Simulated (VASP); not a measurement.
Wanted: the native input for a VASP 6.6.1 run.

```yaml
Task: single point
Functional: PBE
Dispersion: D3(BJ)
Potentials_or_basis: VASP PAW PBE potentials, release 64 (B, P)
Cutoff: 420 eV
k_mesh: 9 × 9 × 1
Occupations: gaussian, width 0.05 eV
Spin: no spin polarisation
Dipole_correction: yes
Further_INCAR_settings: ALGO = Normal; EDIFF = 1e-06; NBANDS = 16; NELMDL = -8
```

The structure of BP lies in POSCAR:

```
BP
1.0
    3.2059829824      0.0000000000      0.0000000000
   -1.6029914912      2.7764627069      0.0000000000
    0.0000000000      0.0000000000     17.5000000000
B P
2 2
Direct
    0.3333333333      0.6666666667      0.2571428571
    1.1111111111     -0.1111111111      0.4960000000
    0.6666666667      0.3333333333      0.2571428571
    0.7777777778      0.2222222222      0.4960000000
```

This cell differs from its parent crystal: layers slid over each other.

These files were run (other wordings do the same):

INCAR

```
PREC = Accurate
ENCUT = 420
EDIFF = 1E-6
ISMEAR = 0
SIGMA = 0.05
LREAL = F
LASPH = T
NELM = 120
ALGO = Normal
ISIF = 2
LWAVE = F
LCHARG = F
LDIPOL = T
IDIPOL = 3
DIPOL = 0.5 0.5 0.377
GGA = PE
IVDW = 12
NBANDS = 16
GGA_COMPAT = F
NELMDL = -8
```

KPOINTS

```
regular mesh
0
Gamma
  9 9 1
```

Potentials or basis: VASP PAW PBE potentials, release 64 (B, P).

Launch:

```sh
$ cat potpaw_PBE.64/B/POTCAR potpaw_PBE.64/P/POTCAR > POTCAR
$ mpirun -np 1 vasp_std > vasp.out
```

Results of the run:

```json
{"Largest force": "0.054 eV/Å", "Band gap on the k mesh": "0.58 eV", "Dispersion energy per atom": "-0.161 eV"}
```

Caveat: the cell differs from its parent crystal (layers slid over each other); semilocal functionals underestimate gaps, and a narrow one can read as zero.

Run time: 79 s on 1 thread of Intel Xeon 8481C (shared host), peak memory 0.26 GiB.
